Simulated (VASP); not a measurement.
# V (Im-3m) in VASP: further runs, part 2 of 3

VASP 6.6.1. Earlier steps stand in the parts before.

## Step 3: Single point, B3LYP, collinear spin, ferromagnetic start

POSCAR

```
V
1.0
   -1.5143500000      1.5143500000      1.5143500000
    1.5143500000     -1.5143500000      1.5143500000
    1.5143500000      1.5143500000     -1.5143500000
V
1
Direct
    0.0000000000      0.0000000000      0.0000000000
```

INCAR.step1

```
SYSTEM = V
ALGO = Normal ; EDIFF = 1E-5
ENCUT = 400 ; GGA = PE
GGA_COMPAT = .FALSE. ; ISIF = 2
ISMEAR = -1 ; ISPIN = 2
LASPH = .TRUE. ; LMAXMIX = 4
LORBIT = 11 ; LREAL = .FALSE.
LWAVE = .TRUE. ; MAGMOM = 2
NBANDS = 16 ; NELM = 200
PREC = Accurate ; SIGMA = 0.05
```

INCAR.step2

```
SYSTEM = V
AEXX = 0.2 ; AGGAC = 0.81
AGGAX = 0.72 ; ALDAC = 0.19
ALGO = Normal ; EDIFF = 1E-6
ENCUT = 400 ; GGA = B3
GGA_COMPAT = .FALSE. ; ISIF = 2
ISMEAR = -1 ; ISPIN = 2
ISTART = 1 ; LASPH = .TRUE.
LCHARG = .TRUE. ; LELF = .TRUE.
LHFCALC = .TRUE. ; LMAXMIX = 4
LORBIT = 11 ; LREAL = .FALSE.
LVHAR = .TRUE. ; LWAVE = .FALSE.
MAGMOM = 2 ; NBANDS = 16
NELM = 200 ; PREC = Accurate
PRECFOCK = Normal ; SIGMA = 0.05
```

KPOINTS

```
k-points
0
G
  6 6 6
  0 0 0
```

Potentials or basis: VASP PAW PBE potentials, release 64 (V_sv).

Started as:

```console
$ cat potpaw_PBE.64/V_sv/POTCAR > POTCAR
$ cp INCAR.step1 INCAR
$ mpirun -np 1 vasp_std > vasp.out
$ cp INCAR.step2 INCAR
$ mpirun -np 1 vasp_std > vasp.out
```

OUTCAR:

```text
SYSTEM = V
   AEXX = 0.2
   EDIFF = 1E-6
   ENCUT = 400
   GGA = B3
   ISIF = 2
   ISMEAR = -1
   ISPIN = 2
   ISTART = 1
   LASPH = .TRUE.
   LHFCALC = .TRUE.
   LORBIT = 11
   LREAL = .FALSE.
   NELM = 200
   PREC = Accurate
   PRECFOCK = Normal

 ion  position               nearest neighbor table
   1  0.000  0.000  0.000-

  LATTYP: Found a body centered cubic cell.
 ALAT       =     3.0287000000

  Lattice vectors:

 A1 = (  -1.5143500000,   1.5143500000,   1.5143500000)
 A2 = (   1.5143500000,  -1.5143500000,   1.5143500000)
 A3 = (   1.5143500000,   1.5143500000,  -1.5143500000)

Analysis of symmetry for initial positions (statically):
=====================================================================
 Subroutine PRICEL returns:
 Original cell was already a primitive cell.

 Routine SETGRP: Setting up the symmetry group for a
 body centered cubic supercell.

 Subroutine GETGRP returns: Found 48 space group operations
 (whereof 48 operations were pure point group operations)
 out of a pool of 48 trial point group operations.

The static configuration has the point symmetry O_h .

Analysis of symmetry for dynamics (positions and initial velocities):
=====================================================================
 Subroutine PRICEL returns:
 Original cell was already a primitive cell.

 Routine SETGRP: Setting up the symmetry group for a
 body centered cubic supercell.

 Subroutine GETGRP returns: Found 48 space group operations
 (whereof 48 operations were pure point group operations)
 out of a pool of 48 trial point group operations.

The dynamic configuration has the point symmetry O_h .

Analysis of structural, dynamic, and magnetic symmetry:
=====================================================================
 Subroutine PRICEL returns:
 Original cell was already a primitive cell.

 Routine SETGRP: Setting up the symmetry group for a
 body centered cubic supercell.

 Subroutine GETGRP returns: Found 48 space group operations
 (whereof 48 operations were pure point group operations)
 out of a pool of 48 trial point group operations.

The overall configuration has the point symmetry O_h .

 Subroutine INISYM returns: Found 48 space group operations
 (whereof 48 operations are pure point group operations),
 and found     1 'primitive' translations

----------------------------------------------------------------------------------------

                                     Primitive cell

  volume of cell :      13.8912

  direct lattice vectors                    reciprocal lattice vectors
    -1.514350000  1.514350000  1.514350000     0.000000000  0.330174662  0.330174662
     1.514350000 -1.514350000  1.514350000     0.330174662  0.000000000  0.330174662
     1.514350000  1.514350000 -1.514350000     0.330174662  0.330174662  0.000000000

  length of vectors
     2.622931140  2.622931140  2.622931140     0.466937486  0.466937486  0.466937486

  position of ions in fractional coordinates (direct lattice)
     0.000000000  0.000000000  0.000000000

[... 59 lines left out ...]
   ICHARG =      0    charge: 1-file 2-atom 10-const
   ISPIN  =      2    spin polarized calculation?
   LNONCOLLINEAR =      F non collinear calculations
   LSORBIT =      F    spin-orbit coupling
   LASPH  =      T    aspherical Exc in radial PAW
   ENCUT  =  400.0 eV  29.40 Ry    5.42 a.u.   4.28  4.28  4.28*2*pi/ulx,y,z
   NELM   =    200;   NELMIN=  2; NELMDL=  0     # of ELM steps
   EDIFF  = 0.1E-05   stopping-criterion for ELM
   LREAL  =      F    real-space projection
   EDIFFG = 0.1E-04   stopping-criterion for IOM
   NSW    =      0    number of steps for IOM
   IBRION =     -1    ionic relax: 0-MD 1-quasi-New 2-CG
   NFREE  =      0    steps in history (QN), initial steepest desc. (CG)
   ISIF   =      2    stress and relaxation
   ISYM   =      3    0-nonsym 1-usesym 2-fastsym
   POTIM  = 0.5000    time-step for ionic-motion
   TEBEG  =    0.0;   TEEND  =   0.0 temperature during run
   PSTRESS=    0.0 pullay stress
   NELECT =      13.0000    total number of electrons
   NUPDOWN=      -1.0000    fix difference up-down
   EMIN   =  10.00;   EMAX   =-10.00  energy-range for DOS
   EFERMI =   0.00;   METHOD = LEGACY
   ISMEAR =    -1;   SIGMA  =   0.05  broadening in eV -4-tet -1-fermi 0-gaus
   EFERMI_NEDOS =   21; number of points for ismear=-14 and -15
   IALGO  =     38    algorithm
   IMIX   =      1    mixing-type and parameters
     AMIX     =   0.40;   BMIX     =  1.00
     AMIX_MAG =   1.60;   BMIX_MAG =  1.00
  volume/ion in A,a.u.               =      13.89        93.74
  Fermi-wavevector in a.u.,A,eV,Ry     =   1.601313  3.026044 34.888125  2.564205
  Thomas-Fermi vector in A             =   2.698311
   LORBIT       =     11    0 simple, 1 ext, 2 COOP (PROOUT), +10 PAW based schemes
   GGA     = B3    functional components
   LHFCALC =     T    Hartree Fock is set to
   PRECFOCK=normal    Normal, Fast or Accurate (Low or Medium for compatibility)
   ENCUT4O =  -1.0   cutoff for four orbital integrals eV
   NKREDX  =     1    reduce k-point grid by
   NKREDY  =     1    reduce k-point grid by
   NKREDZ  =     1    reduce k-point grid by
   AEXX    =    0.2000 exact exchange contribution
   HFSCREEN=    0.0000 screening length (either q_TF or 0.3 A-1)
   HFSCREENC=   0.0000 screening length for correlation (either q_TF or 0.3 A-1)
   ENCUTFOCK=  -1.0 apply spherical cutoff to Coloumb kernel
   IVDW    =     0    specifies the selected vdW correction
   LEPSILON=     F    determine dielectric tensor
   LRPA    =     F    only Hartree local field effects (RPA)
 spin polarized calculation
  energy-cutoff  :      400.00
  volume of cell :       13.89
 maximum number of plane-waves:       258
 NGX is ok and might be reduce to    18

 number of electron      12.9999982 magnetization       0.7773370

 Free energy of the ion-electron system (eV)
  ---------------------------------------------------
  ext. energy  EPLUGINS =         0.00000000
  ---------------------------------------------------
  free energy    TOTEN  =       -10.38400934 eV

  energy without entropy =      -10.38022785  energy(sigma->0) =      -10.38211860

 E-fermi :   9.6989     XC(G=0): -10.2269

 val. band max:        9.6738510362   @ k =   0.1667   0.1667   0.0000
 cond. band min:      10.0407822247   @ k =   0.3333   0.1667  -0.0000
 fundamental gap:      0.3669311886
 Fermi energy:         9.6989423736

 spin component 1

 k-point     1 :       0.0000    0.0000    0.0000
  band No.  band energies     occupation
      1     -58.7065      1.00000
      2     -30.8773      1.00000
      3     -30.8772      1.00000
      4     -30.8772      1.00000
      5       1.6199      1.00000
      6       8.9468      1.00000
[... 280 lines left out ...]
      2     -31.4853      1.00000
      3     -31.4853      1.00000
      4     -31.4853      1.00000
      5       5.8349      1.00000
      6       5.8349      1.00000
[... 8 lines left out ...]
     15      31.8312      0.00000
     16      42.4148      0.00000
 Fermi energy:         9.6989423736

 spin component 2

 k-point     1 :       0.0000    0.0000    0.0000
  band No.  band energies     occupation
      1     -58.0284      1.00000
      2     -30.1631      1.00000
      3     -30.1631      1.00000
      4     -30.1631      1.00000
      5       2.1980      1.00000
      6      11.1513      0.00000
[... 281 lines left out ...]
      3     -30.7526      1.00000
      4     -30.7526      1.00000
      5       6.0842      1.00000
      6       6.0842      1.00000
[... 8 lines left out ...]
     15      32.0643      0.00000
     16      43.2088      0.00000

------------------------ aborting loop because EDIFF is reached ----------------------------------------

  FORCE on cell =-STRESS in cart. coord.  units (eV):
  Direction    XX          YY          ZZ          XY          YZ          ZX
  --------------------------------------------------------------------------------------
  -------------------------------------------------------------------------------------
  Total       -0.5020378     -0.5020378     -0.5020378     -0.0000000      0.0000000      0.0000000
  in kB      -57.9039591    -57.9039591    -57.9039591     -0.0000000      0.0000000      0.0000000
  external PRESSURE =     -57.9039591 kB  Pullay stress =       0.0000000 kB

 VOLUME and BASIS-vectors are now :
 -----------------------------------------------------------------------------
  energy-cutoff  :      400.00
  volume of cell :       13.89
      direct lattice vectors                 reciprocal lattice vectors
    -1.514350000  1.514350000  1.514350000     0.000000000  0.330174662  0.330174662
     1.514350000 -1.514350000  1.514350000     0.330174662  0.000000000  0.330174662
     1.514350000  1.514350000 -1.514350000     0.330174662  0.330174662  0.000000000

 POSITION                                       TOTAL-FORCE (eV/Angst)
 -----------------------------------------------------------------------------------
      0.00000      0.00000      0.00000         0.000000      0.000000      0.000000
 -----------------------------------------------------------------------------------
    total drift:                               -0.000000      0.000000      0.000000

  FREE ENERGIE OF THE ION-ELECTRON SYSTEM (eV)
  ---------------------------------------------------
  free  energy   TOTEN  =       -10.3840093444 eV

  energy  without entropy=      -10.3802278477  energy(sigma->0) =      -10.38211860

 total charge

# of ion       s       p       d       tot
------------------------------------------
    1        2.335   6.224   3.051  11.611

 magnetization (x)

# of ion       s       p       d       tot
------------------------------------------
    1        0.009   0.057   0.576   0.642
```

Run time: 26 min. Hardware: 1 thread of Intel Xeon 8259CL, shared host; peak memory 0.13 GiB.

What came out:

```
Free energy                                           : -10.3840 eV
Pressure                                              : -5.8 GPa
Net moment                                            : 0.78 μB per cell
Site moments                                          : V +0.64 μB
Valence electrons inside the program's atomic spheres : V 11.61
```

Caveat: the k points lie up to 0.49 Å⁻¹ apart; the PAW data sets were made with another functional, which shifts forces and pressure a little.

(Part 2 of 3 ends here.)
